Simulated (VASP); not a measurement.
# ZnSe5 (P6/mmm) in VASP: relaxation of cell and atoms with PBE

Aim: the relaxation of cell and atoms of ZnSe5 with PBE.

Everything below comes from runs of VASP 6.6.1. Logs are shortened: lines on timing, memory, paths and dates and some standing lists are left out, and cuts for length are marked.

**1. The cell of the first run**

Symmetry: P6/mmm, No. 191, hexagonal system. The conventional cell has a = 4.651 Å, b = 4.651 Å, c = 6.809 Å, α = 90.00°, β = 90.00°, γ = 120.00°. Within 4.1 Å of Zn (site symmetry 6/mmm) lie 14 Se at 3.13 to 3.40 Å. Within 3.6 Å of Se (site symmetry 3m) lie 8 Se at 2.69 to 3.59 Å and 3 Zn at 3.13 Å. Within 4.2 Å of Se (site symmetry 6/mmm) lie 12 Se at 3.23 Å and 2 Zn at 3.40 Å.

The cell was generated, and may not be a known phase.

**2. Relaxation of cell and atoms, PBE**

INCAR reads:

```
SYSTEM = ZnSe5
ALGO = Normal
EDIFF = 1E-6
EDIFFG = -0.01
ENCUT = 600
GGA = PE
IBRION = 2
ISIF = 3
ISMEAR = 0
LASPH = .TRUE.
LCHARG = .FALSE.
LREAL = .FALSE.
LWAVE = .FALSE.
NELM = 60
NSW = 100
PREC = Accurate
SIGMA = 0.1
```

KPOINTS reads:

```
k-points
0
G
  12 12 6
  0 0 0
```

POSCAR reads:

```
ZnSe5
1.0
    4.6513217794      0.0000000000      0.0000000000
   -2.3256608897      4.0281628221      0.0000000000
    0.0000000000      0.0000000000      6.8086538313
Zn Se
1 5
Direct
    0.0000000000      0.0000000000      0.0000000000
    0.3333333333      0.6666666667      0.7636740871
    0.3333333333      0.6666666667      0.2363259129
    0.6666666667      0.3333333333      0.2363259129
    0.6666666667      0.3333333333      0.7636740871
    0.0000000000      0.0000000000      0.5000000000
```

Potentials or basis: VASP PAW PBE potentials, release 64 (Zn, Se).

The run is started by

```console
$ cat potpaw_PBE.64/Zn/POTCAR potpaw_PBE.64/Se/POTCAR > POTCAR
$ mpirun -np 1 vasp_std > vasp.out
```

OUTCAR:

```text
SYSTEM = ZnSe5
   EDIFF = 1E-6
   EDIFFG = -0.01
   ENCUT = 600
   GGA = PE
   IBRION = 2
   ISIF = 3
   ISMEAR = 0
   LASPH = .TRUE.
   LREAL = .FALSE.
   NELM = 60
   NSW = 100
   PREC = Accurate

 ion  position               nearest neighbor table
   1  0.000  0.000  0.000-
   2  0.333  0.667  0.764-   5 2.69   5 2.69   5 2.69
   3  0.333  0.667  0.236-   4 2.69   4 2.69   4 2.69
   4  0.667  0.333  0.236-   3 2.69   3 2.69   3 2.69
   5  0.667  0.333  0.764-   2 2.69   2 2.69   2 2.69
   6  0.000  0.000  0.500-

  LATTYP: Found a hexagonal cell.
 ALAT       =     4.6513217794
 C/A-ratio  =     1.4638105369

  Lattice vectors:

 A1 = (   4.6513217794,   0.0000000000,   0.0000000000)
 A2 = (  -2.3256608897,   4.0281628221,   0.0000000000)
 A3 = (   0.0000000000,   0.0000000000,   6.8086538313)

Analysis of symmetry for initial positions (statically):
=====================================================================
 Subroutine PRICEL returns:
 Original cell was already a primitive cell.

 Routine SETGRP: Setting up the symmetry group for a
 hexagonal supercell.

 Subroutine GETGRP returns: Found 24 space group operations
 (whereof 24 operations were pure point group operations)
 out of a pool of 24 trial point group operations.

The static configuration has the point symmetry D_6h.

Analysis of symmetry for dynamics (positions and initial velocities):
=====================================================================
 Subroutine PRICEL returns:
 Original cell was already a primitive cell.

 Routine SETGRP: Setting up the symmetry group for a
 hexagonal supercell.

 Subroutine GETGRP returns: Found 24 space group operations
 (whereof 24 operations were pure point group operations)
 out of a pool of 24 trial point group operations.

The dynamic configuration has the point symmetry D_6h.

 Subroutine INISYM returns: Found 24 space group operations
 (whereof 24 operations are pure point group operations),
 and found     1 'primitive' translations

----------------------------------------------------------------------------------------

                                     Primitive cell

  volume of cell :     127.5689

  direct lattice vectors                    reciprocal lattice vectors
     4.651321779  0.000000000  0.000000000     0.214992651  0.124126065  0.000000000
    -2.325660890  4.028162822  0.000000000     0.000000000  0.248252130  0.000000000
     0.000000000  0.000000000  6.808653831     0.000000000  0.000000000  0.146871911

  length of vectors
     4.651321779  4.651321779  6.808653831     0.248252130  0.248252130  0.146871911

  position of ions in fractional coordinates (direct lattice)
     0.000000000  0.000000000  0.000000000
     0.333333333  0.666666667  0.763674087
     0.333333333  0.666666667  0.236325913
     0.666666667  0.333333333  0.236325913
     0.666666667  0.333333333  0.763674087
     0.000000000  0.000000000  0.500000000

  ion indices of the primitive-cell ions
   primitive index   ion index
                 1           1
                 2           2
                 3           3
                 4           4
                 5           5
                 6           6

----------------------------------------------------------------------------------------

 KPOINTS: k-points

Automatic generation of k-mesh.
 Grid dimensions read from file:
 generate k-points for:   12   12    6

 Generating k-lattice:

  Cartesian coordinates                     Fractional coordinates (reciprocal lattice)
     0.017916054  0.010343839  0.000000000     0.083333333 -0.000000000  0.000000000
     0.000000000  0.020687677  0.000000000     0.000000000  0.083333333  0.000000000
     0.000000000  0.000000000  0.024478652     0.000000000  0.000000000  0.166666667

  Length of vectors
     0.020687677  0.020687677  0.024478652

  Shift w.r.t. Gamma in fractional coordinates (k-lattice)
     0.000000000  0.000000000  0.000000000

 Subroutine IBZKPT returns following result:
 ===========================================

 Found     76 irreducible k-points:

 Following reciprocal coordinates:
            Coordinates               Weight
  0.000000  0.000000  0.000000      1.000000
  0.083333 -0.000000  0.000000      6.000000
  0.166667  0.000000  0.000000      6.000000
  0.250000  0.000000  0.000000      6.000000
  0.333333 -0.000000  0.000000      6.000000
  0.416667  0.000000  0.000000      6.000000
[... 16 lines left out ...]
  0.250000  0.000000  0.166667     12.000000
  0.333333 -0.000000  0.166667     12.000000
 [... further k-points ...]
   k-points           NKPTS =     76   k-points in BZ     NKDIM =     76   number of bands    NBANDS=     25
   number of dos      NEDOS =    301   number of ions     NIONS =      6
   total plane-waves  NPLWV =  86400
   dimension x,y,z NGX =    40 NGY =   40 NGZ =   54
   dimension x,y,z NGXF=    80 NGYF=   80 NGZF=  108
   ions per type =               1   5
   NGX,Y,Z   is equivalent  to a cutoff of  14.30, 14.30, 13.19 a.u.
   NGXF,Y,Z  is equivalent  to a cutoff of  28.59, 28.59, 26.37 a.u.
 SYSTEM =  ZnSe5
   PREC   = accura    normal or accurate (medium, high low for compatibility)
   ISTART =      0    job   : 0-new  1-cont  2-samecut
   ICHARG =      2    charge: 1-file 2-atom 10-const
   ISPIN  =      1    spin polarized calculation?
   LNONCOLLINEAR =      F non collinear calculations
   LSORBIT =      F    spin-orbit coupling
   LASPH  =      T    aspherical Exc in radial PAW
   ENCUT  =  600.0 eV  44.10 Ry    6.64 a.u.   9.29  9.29 13.60*2*pi/ulx,y,z
   NELM   =     60;   NELMIN=  2; NELMDL= -5     # of ELM steps
   EDIFF  = 0.1E-05   stopping-criterion for ELM
   LREAL  =      F    real-space projection
   EDIFFG = -.1E-01   stopping-criterion for IOM
   NSW    =    100    number of steps for IOM
   IBRION =      2    ionic relax: 0-MD 1-quasi-New 2-CG
   NFREE  =      1    steps in history (QN), initial steepest desc. (CG)
   ISIF   =      3    stress and relaxation
   ISYM   =      2    0-nonsym 1-usesym 2-fastsym
   POTIM  = 0.5000    time-step for ionic-motion
   TEBEG  =    0.0;   TEEND  =   0.0 temperature during run
   PSTRESS=    0.0 pullay stress
   NELECT =      42.0000    total number of electrons
   NUPDOWN=      -1.0000    fix difference up-down
   EMIN   =  10.00;   EMAX   =-10.00  energy-range for DOS
   EFERMI =   0.00;   METHOD = LEGACY
   ISMEAR =     0;   SIGMA  =   0.10  broadening in eV -4-tet -1-fermi 0-gaus
   EFERMI_NEDOS =   21; number of points for ismear=-14 and -15
   IALGO  =     38    algorithm
   IMIX   =      4    mixing-type and parameters
     AMIX     =   0.40;   BMIX     =  1.00
     AMIX_MAG =   1.60;   BMIX_MAG =  1.00
  volume/ion in A,a.u.               =      21.26       143.48
  Fermi-wavevector in a.u.,A,eV,Ry     =   1.130428  2.136200 17.386453  1.277868
  Thomas-Fermi vector in A             =   2.267125
   LORBIT       =      0    0 simple, 1 ext, 2 COOP (PROOUT), +10 PAW based schemes
   GGA     = PE    functional components
   LHFCALC =     F    Hartree Fock is set to
   AEXX    =    0.0000 exact exchange contribution
   IVDW    =     0    specifies the selected vdW correction
   LEPSILON=     F    determine dielectric tensor
   LRPA    =     F    only Hartree local field effects (RPA)
 conjugate gradient relaxation of ions
 non-spin polarized calculation
 Gauss-broadening in eV      SIGMA  =   0.10
  energy-cutoff  :      600.00
  volume of cell :      127.57
 maximum number of plane-waves:      4287
 NGX is ok and might be reduce to    40

--------------------------------------- Ionic step        1  -------------------------------------------

 number of electron      42.0000005 magnetization

 Free energy of the ion-electron system (eV)
  ---------------------------------------------------
  ext. energy  EPLUGINS =         0.00000000
  ---------------------------------------------------
  free energy    TOTEN  =       -15.58647550 eV

  energy without entropy =      -15.56391245  energy(sigma->0) =      -15.57519398

------------------------ aborting loop because EDIFF is reached ----------------------------------------

  FORCE on cell =-STRESS in cart. coord.  units (eV):
  Direction    XX          YY          ZZ          XY          YZ          ZX
  --------------------------------------------------------------------------------------
  -------------------------------------------------------------------------------------
  Total        0.6052980      0.6052980     -0.3135459      0.0000000      0.0000000     -0.0000000
  in kB        7.6021282      7.6021282     -3.9379219      0.0000000      0.0000000     -0.0000000
  external PRESSURE =       3.7554448 kB  Pullay stress =       0.0000000 kB
[... 101 lines left out ...]
  FREE ENERGIE OF THE ION-ELECTRON SYSTEM (eV)
  ---------------------------------------------------
  free  energy   TOTEN  =       -15.5903480863 eV

  energy  without entropy=      -15.5692184110  energy(sigma->0) =      -15.57978325

[... ionic steps 4 to 14 ...]

--------------------------------------- Ionic step       15  -------------------------------------------

 number of electron      42.0000002 magnetization

------------------------ aborting loop because EDIFF is reached ----------------------------------------

  FORCE on cell =-STRESS in cart. coord.  units (eV):
  Direction    XX          YY          ZZ          XY          YZ          ZX
  --------------------------------------------------------------------------------------
  -------------------------------------------------------------------------------------
  Total        0.0188084      0.0188084     -0.0725778      0.0000000      0.0000000      0.0000000
  in kB        0.2365157      0.2365157     -0.9126677      0.0000000      0.0000000      0.0000000
  external PRESSURE =      -0.1465455 kB  Pullay stress =       0.0000000 kB
[... 65 lines left out ...]
  energy  without entropy=      -15.5765351005  energy(sigma->0) =      -15.58543394

--------------------------------------- Ionic step       17  -------------------------------------------

 number of electron      42.0000002 magnetization

 Free energy of the ion-electron system (eV)
  ---------------------------------------------------
  ext. energy  EPLUGINS =         0.00000000
  ---------------------------------------------------
  free energy    TOTEN  =       -15.59436598 eV

  energy without entropy =      -15.57671170  energy(sigma->0) =      -15.58553884

 E-fermi :   4.3530     XC(G=0): -10.2546

 val. band max:        4.3517659969   @ k =   0.1667   0.0000   0.5000
 cond. band min:       4.3651789804   @ k =   0.3333   0.0833   0.5000
 fundamental gap:      0.0134129836
 Fermi energy:         4.3529631608

 k-point     1 :       0.0000    0.0000    0.0000
  band No.  band energies     occupation
      1     -11.3483      2.00000
      2     -10.2559      2.00000
      3      -7.6575      2.00000
      4      -6.8570      2.00000
      5      -6.0841      2.00000
      6      -2.5422      2.00000
[... 661 lines left out ...]
     24       5.7366      0.00000
     25       5.8521      0.00000

 [... further k-points ...]

------------------------ aborting loop because EDIFF is reached ----------------------------------------

  FORCE on cell =-STRESS in cart. coord.  units (eV):
  Direction    XX          YY          ZZ          XY          YZ          ZX
  --------------------------------------------------------------------------------------
  -------------------------------------------------------------------------------------
  Total        0.0037832      0.0037832     -0.0153945      0.0000000     -0.0000000      0.0000000
  in kB        0.0475821      0.0475821     -0.1936176      0.0000000     -0.0000000      0.0000000
  external PRESSURE =      -0.0328178 kB  Pullay stress =       0.0000000 kB
[... 21 lines left out ...]
  FREE ENERGIE OF THE ION-ELECTRON SYSTEM (eV)
  ---------------------------------------------------
  free  energy   TOTEN  =       -15.5943659770 eV

  energy  without entropy=      -15.5767117035  energy(sigma->0) =      -15.58553884

 reached required accuracy - stopping structural energy minimisation
```

Wall time 22 min (1 thread of Intel Xeon 6975P-C (Granite Rapids), shared host); peak memory 0.49 GiB.

What came out:

* Free energy: -15.5944 eV
* Relaxed volume: 21.23 Å³/atom
* Relaxed cell: a = 4.686 Å, b = 4.686 Å, c = 6.700 Å, α = 90.00°, β = 90.00°, γ = 120.00°
* Space group after relaxing (to 0.1 Å): P6/mmm (No. 191)
* Energy gained by relaxing: 1.3 meV/atom
* Ionic steps: 17
* Pressure after relaxing: 0.0 GPa
* Band gap on the k mesh: zero (bands 21 and 22 overlap by 1.71 eV)

Forces in eV/Å, atoms in the order of the input:
```
Zn   0.000  0.000  0.000
Se   0.000  0.000  0.003
Se   0.000  0.000 -0.003
Se   0.000  0.000 -0.003
Se   0.000  0.000  0.003
Se   0.000  0.000  0.000
```

Step by step:
```csv
step,energy change (eV),largest force (eV/Å),pressure (GPa),volume (Å³)
1,0.0000,0.0105,0.38,127.57
2,-0.0038,0.0134,-0.21,128.49
3,-0.0039,0.0142,-0.31,128.65
4,-0.0058,0.0166,-0.22,128.17
5,-0.0070,0.0195,-0.07,127.49
6,-0.0071,0.0202,-0.03,127.33
7,-0.0072,0.0186,0.04,127.24
8,-0.0073,0.0174,0.08,127.18
9,-0.0073,0.0148,0.13,127.06
10,-0.0073,0.0146,0.13,127.07
11,-0.0074,0.0131,0.11,127.10
12,-0.0076,0.0096,0.09,127.17
13,-0.0078,0.0034,0.04,127.32
14,-0.0078,0.0020,0.03,127.36
15,-0.0078,0.0026,-0.01,127.41
16,-0.0079,0.0033,-0.06,127.47
17,-0.0079,0.0029,0.00,127.39
```

Final structure:
```
CELL_PARAMETERS angstrom
4.68551 0.00000 0.00000
-2.34276 4.05777 0.00000
0.00000 0.00000 6.70017
ATOMIC_POSITIONS crystal
Zn 0.00000 0.00000 0.00000
Se 0.33333 0.66667 0.76672
Se 0.33333 0.66667 0.23328
Se 0.66667 0.33333 0.23328
Se 0.66667 0.33333 0.76672
Se 0.00000 0.00000 0.50000
```
